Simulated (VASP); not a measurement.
# Pb in VASP: single point with PBE

Aim: the single point of Pb with PBE.

All numbers are computed with VASP 6.6.1; they aren't measurements. Logs are shortened: lines on timing, memory, paths and dates and some standing lists are left out, and cuts for length are marked.

## (1) The cell of the first run

The cell holds a sublattice, 1 atom: a = 3.132 Å, b = 3.234 Å, c = 11.622 Å, α = 90.00°, β = 90.00°, γ = 90.00°.

## (2) Single point, PBE

The input, INCAR:

```
SYSTEM = Pb
PREC = Accurate
ENCUT = 400
EDIFF = 1E-6
ISMEAR = 0
SIGMA = 0.1
LREAL = .FALSE.
LASPH = .TRUE.
NELM = 120
ALGO = Normal
ISIF = 2
LWAVE = .FALSE.
LCHARG = .TRUE.
GGA = PE
LELF = .TRUE.
LVHAR = .TRUE.
NBANDS = 13
GGA_COMPAT = .FALSE.
```

The input, KPOINTS:

```
Automatic mesh
0
G
  12 10 4
  0 0 0
```

The input, POSCAR:

```
Pb
1.0
    3.1321000000      0.0000000000      0.0000000000
    0.0000000000      3.2344192323      0.0000000000
    0.0000000000      0.0000000000     11.6216409558
Pb
1
Direct
    0.0000000000      0.0000000000      0.0000000000
```

Potentials or basis: VASP PAW PBE potentials, release 64 (Pb_d).

Command:

```bash
$ cat potpaw_PBE.64/Pb_d/POTCAR > POTCAR
$ mpirun -np 1 vasp_std > vasp.out
```

OUTCAR:

```text
SYSTEM = Pb
   PREC = Accurate
   ENCUT = 400
   EDIFF = 1E-6
   ISMEAR = 0
   LREAL = .FALSE.
   LASPH = .TRUE.
   NELM = 120
   ISIF = 2
   GGA = PE

 ion  position               nearest neighbor table
   1  0.000  0.000  0.000-

  LATTYP: Found a simple orthorhombic cell.
 ALAT       =     3.1321000000
 B/A-ratio  =     1.0326679328
 C/A-ratio  =     3.7104948615

  Lattice vectors:

 A1 = (   3.1321000000,   0.0000000000,   0.0000000000)
 A2 = (   0.0000000000,   3.2344192323,   0.0000000000)
 A3 = (   0.0000000000,   0.0000000000,  11.6216409558)

Analysis of symmetry for initial positions (statically):
=====================================================================
 Subroutine PRICEL returns:
 Original cell was already a primitive cell.

 Routine SETGRP: Setting up the symmetry group for a
 simple orthorhombic supercell.

 Subroutine GETGRP returns: Found  8 space group operations
 (whereof  8 operations were pure point group operations)
 out of a pool of  8 trial point group operations.

The static configuration has the point symmetry D_2h.

Analysis of symmetry for dynamics (positions and initial velocities):
=====================================================================
 Subroutine PRICEL returns:
 Original cell was already a primitive cell.

 Routine SETGRP: Setting up the symmetry group for a
 simple orthorhombic supercell.

 Subroutine GETGRP returns: Found  8 space group operations
 (whereof  8 operations were pure point group operations)
 out of a pool of  8 trial point group operations.

The dynamic configuration has the point symmetry D_2h.

 Subroutine INISYM returns: Found  8 space group operations
 (whereof  8 operations are pure point group operations),
 and found     1 'primitive' translations

----------------------------------------------------------------------------------------

                                     Primitive cell

  volume of cell :     117.7333

  direct lattice vectors                    reciprocal lattice vectors
     3.132100000  0.000000000  0.000000000     0.319274608  0.000000000  0.000000000
     0.000000000  3.234419232  0.000000000     0.000000000  0.309174516  0.000000000
     0.000000000  0.000000000 11.621640956     0.000000000  0.000000000  0.086046368

  length of vectors
     3.132100000  3.234419232 11.621640956     0.319274608  0.309174516  0.086046368

  position of ions in fractional coordinates (direct lattice)
     0.000000000  0.000000000  0.000000000

  ion indices of the primitive-cell ions
   primitive index   ion index
                 1           1

----------------------------------------------------------------------------------------

 KPOINTS: Automatic mesh

Automatic generation of k-mesh.
 Grid dimensions read from file:
 generate k-points for:   12   10    4

 Generating k-lattice:

  Cartesian coordinates                     Fractional coordinates (reciprocal lattice)
     0.026606217  0.000000000  0.000000000     0.083333333  0.000000000  0.000000000
     0.000000000  0.030917452  0.000000000     0.000000000  0.100000000  0.000000000
     0.000000000  0.000000000  0.021511592     0.000000000  0.000000000  0.250000000

  Length of vectors
     0.026606217  0.030917452  0.021511592

  Shift w.r.t. Gamma in fractional coordinates (k-lattice)
     0.000000000  0.000000000  0.000000000

 Subroutine IBZKPT returns following result:
 ===========================================

 Found    126 irreducible k-points:

 Following reciprocal coordinates:
            Coordinates               Weight
  0.000000  0.000000  0.000000      1.000000
  0.083333  0.000000  0.000000      2.000000
  0.166667  0.000000  0.000000      2.000000
  0.250000  0.000000  0.000000      2.000000
  0.333333  0.000000  0.000000      2.000000
  0.416667  0.000000  0.000000      2.000000
[... 16 lines left out ...]
  0.083333  0.300000  0.000000      4.000000
  0.166667  0.300000  0.000000      4.000000
 [... further k-points ...]
   k-points           NKPTS =    126   k-points in BZ     NKDIM =    126   number of bands    NBANDS=     13
   number of dos      NEDOS =    301   number of ions     NIONS =      1
   total plane-waves  NPLWV =  38400
   dimension x,y,z NGX =    20 NGY =   24 NGZ =   80
   dimension x,y,z NGXF=    40 NGYF=   48 NGZF=  160
   ions per type =               1
   NGX,Y,Z   is equivalent  to a cutoff of  10.62, 12.34, 11.44 a.u.
   NGXF,Y,Z  is equivalent  to a cutoff of  21.23, 24.67, 22.89 a.u.
 SYSTEM =  Pb
   PREC   = accura    normal or accurate (medium, high low for compatibility)
   ISTART =      0    job   : 0-new  1-cont  2-samecut
   ICHARG =      2    charge: 1-file 2-atom 10-const
   ISPIN  =      1    spin polarized calculation?
   LNONCOLLINEAR =      F non collinear calculations
   LSORBIT =      F    spin-orbit coupling
   LASPH  =      T    aspherical Exc in radial PAW
   ENCUT  =  400.0 eV  29.40 Ry    5.42 a.u.   5.11  5.27 18.95*2*pi/ulx,y,z
   NELM   =    120;   NELMIN=  2; NELMDL= -5     # of ELM steps
   EDIFF  = 0.1E-05   stopping-criterion for ELM
   LREAL  =      F    real-space projection
   EDIFFG = 0.1E-04   stopping-criterion for IOM
   NSW    =      0    number of steps for IOM
   IBRION =     -1    ionic relax: 0-MD 1-quasi-New 2-CG
   NFREE  =      0    steps in history (QN), initial steepest desc. (CG)
   ISIF   =      2    stress and relaxation
   ISYM   =      2    0-nonsym 1-usesym 2-fastsym
   POTIM  = 0.5000    time-step for ionic-motion
   TEBEG  =    0.0;   TEEND  =   0.0 temperature during run
   PSTRESS=    0.0 pullay stress
   NELECT =      14.0000    total number of electrons
   NUPDOWN=      -1.0000    fix difference up-down
   EMIN   =  10.00;   EMAX   =-10.00  energy-range for DOS
   EFERMI =   0.00;   METHOD = LEGACY
   ISMEAR =     0;   SIGMA  =   0.10  broadening in eV -4-tet -1-fermi 0-gaus
   EFERMI_NEDOS =   21; number of points for ismear=-14 and -15
   IALGO  =     38    algorithm
   IMIX   =      4    mixing-type and parameters
     AMIX     =   0.40;   BMIX     =  1.00
     AMIX_MAG =   1.60;   BMIX_MAG =  1.00
  volume/ion in A,a.u.               =     117.73       794.50
  Fermi-wavevector in a.u.,A,eV,Ry     =   0.805040  1.521306  8.817802  0.648090
  Thomas-Fermi vector in A             =   1.913210
   LORBIT       =      0    0 simple, 1 ext, 2 COOP (PROOUT), +10 PAW based schemes
   GGA     = PE    functional components
   LHFCALC =     F    Hartree Fock is set to
   AEXX    =    0.0000 exact exchange contribution
   IVDW    =     0    specifies the selected vdW correction
   LEPSILON=     F    determine dielectric tensor
   LRPA    =     F    only Hartree local field effects (RPA)
 non-spin polarized calculation
 Gauss-broadening in eV      SIGMA  =   0.10
  energy-cutoff  :      400.00
  volume of cell :      117.73
 maximum number of plane-waves:      2166
   NGX = 11   NGY = 11   NGZ = 37

 number of electron      13.9999991 magnetization

 Free energy of the ion-electron system (eV)
  ---------------------------------------------------
  ext. energy  EPLUGINS =         0.00000000
  ---------------------------------------------------
  free energy    TOTEN  =        -2.93332108 eV

  energy without entropy =       -2.92699992  energy(sigma->0) =       -2.93016050

 E-fermi :  -1.1343     XC(G=0):  -3.8956

 val. band max:       -1.1347529823   @ k =   0.2500   0.2000   0.0000
 cond. band min:      -1.0428574525   @ k =   0.3333   0.0000   0.5000
 fundamental gap:      0.0918955299
 Fermi energy:        -1.1342548008

 k-point     1 :       0.0000    0.0000    0.0000
  band No.  band energies     occupation
      1     -18.3915      2.00000
      2     -18.2216      2.00000
      3     -17.9338      2.00000
      4     -17.8971      2.00000
      5     -17.7407      2.00000
      6     -11.3609      2.00000
      7      -2.7282      2.00000
      8       1.6866      0.00000
      9       3.4695      0.00000
     10       3.9821      0.00000
     11       4.7589      0.00000
     12       5.7213      0.00000
     13       8.5531      0.00000

 k-point     2 :       0.0833    0.0000    0.0000
  band No.  band energies     occupation
      1     -18.3578      2.00000
      2     -18.2125      2.00000
      3     -17.9324      2.00000
      4     -17.9136      2.00000
      5     -17.7545      2.00000
      6     -11.2575      2.00000
      7      -2.6114      2.00000
      8       1.7865      0.00000
      9       3.5753      0.00000
     10       4.0385      0.00000
     11       4.4749      0.00000
     12       4.8923      0.00000
     13       8.6461      0.00000

 k-point     3 :       0.1667    0.0000    0.0000
  band No.  band energies     occupation
      1     -18.2873      2.00000
      2     -18.1665      2.00000
      3     -17.9584      2.00000
      4     -17.9285      2.00000
      5     -17.7922      2.00000
      6     -10.9456      2.00000
      7      -2.2691      2.00000
      8       1.9569      0.00000
      9       2.3446      0.00000
     10       3.8871      0.00000
     11       4.4181      0.00000
     12       5.2786      0.00000
     13       8.7019      0.00000
[... 305 lines left out ...]
 k-point    23 :       0.0833    0.3000    0.0000
  band No.  band energies     occupation
      1     -18.2747      2.00000
      2     -18.0515      2.00000
      3     -17.9790      2.00000
      4     -17.9035      2.00000
      5     -17.8527      2.00000
      6     -10.0702      2.00000
      7      -1.4770      2.00000
      8      -1.3474      1.99742
      9       3.0800      0.00000
     10       4.6363      0.00000
     11       5.3268      0.00000
     12       5.7797      0.00000
     13       6.2175      0.00000

 k-point    24 :       0.1667    0.3000    0.0000
  band No.  band energies     occupation
      1     -18.1658      2.00000
      2     -18.0463      2.00000
      3     -17.9671      2.00000
      4     -17.9468      2.00000
      5     -17.8987      2.00000
      6      -9.7631      2.00000
      7      -1.1403      1.06772
      8      -1.0038      0.06501
      9       3.2517      0.00000
     10       3.6191      0.00000
     11       4.9476      0.00000
     12       5.6903      0.00000
     13       6.5027      0.00000

 [... further k-points ...]

------------------------ aborting loop because EDIFF is reached ----------------------------------------

  FORCE on cell =-STRESS in cart. coord.  units (eV):
  Direction    XX          YY          ZZ          XY          YZ          ZX
  --------------------------------------------------------------------------------------
  -------------------------------------------------------------------------------------
  Total       -0.2030948     -0.3937242     -0.0184083     -0.0000000      0.0000000      0.0000000
  in kB       -2.7638216     -5.3580076     -0.2505099     -0.0000000      0.0000000      0.0000000
  external PRESSURE =      -2.7907797 kB  Pullay stress =       0.0000000 kB

 VOLUME and BASIS-vectors are now :
 -----------------------------------------------------------------------------
  energy-cutoff  :      400.00
  volume of cell :      117.73
      direct lattice vectors                 reciprocal lattice vectors
     3.132100000  0.000000000  0.000000000     0.319274608  0.000000000  0.000000000
     0.000000000  3.234419232  0.000000000     0.000000000  0.309174516  0.000000000
     0.000000000  0.000000000 11.621640956     0.000000000  0.000000000  0.086046368

 POSITION                                       TOTAL-FORCE (eV/Angst)
 -----------------------------------------------------------------------------------
      0.00000      0.00000      0.00000         0.000000      0.000000      0.000000
 -----------------------------------------------------------------------------------
    total drift:                               -0.000000     -0.000000     -0.000000

  FREE ENERGIE OF THE ION-ELECTRON SYSTEM (eV)
  ---------------------------------------------------
  free  energy   TOTEN  =        -2.9333210767 eV

  energy  without entropy=       -2.9269999178  energy(sigma->0) =       -2.93016050
```

Wall time 2.5 min (1 thread of Intel Xeon 8259CL, shared host); peak memory 0.26 GiB.

What came out:

* Free energy: -2.9333 eV
* Pressure: -0.3 GPa
* Band gap on the k mesh: zero (bands 7 and 8 overlap by 1.11 eV)

Stress tensor (GPa, compression positive):
```
-0.28  0.00  0.00
 0.00 -0.54  0.00
 0.00  0.00 -0.03
```

Levels at points of the mesh, in eV from the Fermi level:
| k point | band 4 | band 5 | band 6 | band 7 | band 8 | band 9 | band 10 | band 11 |
| --- | --- | --- | --- | --- | --- | --- | --- | --- |
| (0.00, 0.00, 0.00) | -16.76 | -16.61 | -10.23 | -1.59 | 2.82 | 4.60 | 5.12 | 5.89 |
| (0.50, 0.00, 0.00) | -16.78 | -16.63 | -7.47 | -3.01 | 1.13 | 4.80 | 6.56 | 6.66 |
| (0.00, 0.50, 0.00) | -16.75 | -16.70 | -7.88 | -3.00 | 0.82 | 4.62 | 6.30 | 6.46 |
| (0.50, 0.50, 0.00) | -16.78 | -16.40 | -5.13 | -0.94 | -0.59 | 3.48 | 4.80 | 7.94 |
| (0.00, 0.00, 0.50) | -16.76 | -16.61 | -10.23 | -1.60 | 3.13 | 3.60 | 5.89 | 6.86 |
| (0.50, 0.00, 0.50) | -16.78 | -16.63 | -7.47 | -3.01 | 1.13 | 4.78 | 6.83 | 6.96 |
| (0.00, 0.50, 0.50) | -16.75 | -16.70 | -7.88 | -3.00 | 0.82 | 4.59 | 6.57 | 6.77 |
| (0.50, 0.50, 0.50) | -16.78 | -16.40 | -5.13 | -0.94 | -0.59 | 3.48 | 4.80 | 7.93 |

Caveat: spin-orbit coupling is left out, which moves the levels of the heavy elements.
